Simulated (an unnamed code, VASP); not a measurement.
**HfPb4O: VASP beside the unnamed code**

File INCAR:

```
ALGO     = Normal         # electronic algorithm
EDIFF    = 1E-6           # SCF threshold, eV
EDIFFG   = -0.01          # ionic threshold
ENCUT    = 600            # plane-wave cutoff, eV
GGA      = PE             # functional
IBRION   = 2              # ionic algorithm
ISIF     = 3              # what is computed and relaxed
ISMEAR   = 0              # smearing method
LASPH    = True           # aspherical terms in the spheres
LCHARG   = False          # write CHGCAR
LREAL    = False          # projectors in reciprocal space
LWAVE    = False          # write WAVECAR
NELM     = 60             # most SCF steps
NSW      = 100            # ionic steps
PREC     = Accurate       # precision mode
SIGMA    = 0.1            # smearing width, eV
```

File KPOINTS:

```
k-points
0
Gamma
  8 8 8
```

Contents of POSCAR:

```
HfPb4O
1.0
    0.0000000000      4.3225596800      4.3225596800
    4.3225596800      0.0000000000      4.3225596800
    4.3225596800      4.3225596800      0.0000000000
Hf Pb O
1 4 1
Direct
    0.0000000000      0.0000000000      0.0000000000
    0.6249677700      0.1250966900      0.6249677700
    0.6249677700      0.6249677700      0.1250966900
    0.6249677700      0.6249677700      0.6249677700
    0.1250966900      0.6249677700      0.6249677700
    0.2500000000      0.2500000000      0.2500000000
```

Input for the unnamed code:

```yaml
crystal:
  lattice:
    - [0.0, 4.32255968, 4.32255968]
    - [4.32255968, 0.0, 4.32255968]
    - [4.32255968, 4.32255968, 0.0]
  atoms:
    - { symbol: Hf, position: [0.0, 0.0, 0.0] }
    - { symbol: Pb, position: [0.62496777, 0.12509669, 0.62496777] }
    - { symbol: Pb, position: [0.62496777, 0.62496777, 0.12509669] }
    - { symbol: Pb, position: [0.62496777, 0.62496777, 0.62496777] }
    - { symbol: Pb, position: [0.12509669, 0.62496777, 0.62496777] }
    - { symbol: O, position: [0.25, 0.25, 0.25] }
basis:
  ecutwfc: 420
kpoints:
  mp_grid: { grid: [8, 8, 8] }
hamiltonian:
  xc: pbe
scf:
  occupations: { method: gaussian, width: 0.1 }
output:
  forces: true
  stress: true
  eigenvalues: true
  write_density: true
  write_potential: true
  elf: true
  volumetric_format: npy
relax:
  adjacent_minimum: "off"
  f_tol: 0.01
  max_steps: 80
  cell: { stress_tol: 0.05 }
```

Change from the starting cell: species swapped into the TbHoAl4 type (F-43m, No. 216).

Alike in both runs: task relaxation of cell and atoms; functional PBE; k mesh 8 × 8 × 8; occupations gaussian, width 0.1 eV; no spin polarisation.

```csv
,VASP,unnamed code
version,VASP 6.6.1,unnamed code
potentials or method,"VASP PAW PBE potentials, release 64 (Hf_pv, Pb_d, O)","scalar-relativistic, plane waves, PAW"
plane-wave cutoff (eV),600,420
valence electrons in the cell,72,88
```

|  | VASP | unnamed code | unnamed code less VASP |
| --- | --- | --- | --- |
| gap on the k mesh at the Fermi level, each at its own relaxed structure (eV) | none | none | - |
| relaxed volume (Å³/atom) | 27.77 | 27.82 | +0.053 |
| relaxed length of the cell vector where the two differ most in proportion (Å) | 6.176 | 6.180 | +0.0039 |

A gap of «none» marks a metal or a gap that the smearing closes. VASP's potentials hold 72 valence electrons a cell and the unnamed code's 88, so a difference there can come from the potentials and not from the codes.

Spin-orbit coupling is off throughout.

Cost of the runs:

- unnamed code: 188 s of wall time on 1 thread of an Intel Xeon at 2.7 GHz, started by `dft run input.yaml --threads 1 --pin off --max-ram 2560MiB --backend cpu --events-out ev --progress --plain --runs-dir out`.

Each run was timed once on a shared host, so it is rough. The unnamed code's time covers its whole relaxation, of 5 steps. The unnamed code was a development build.
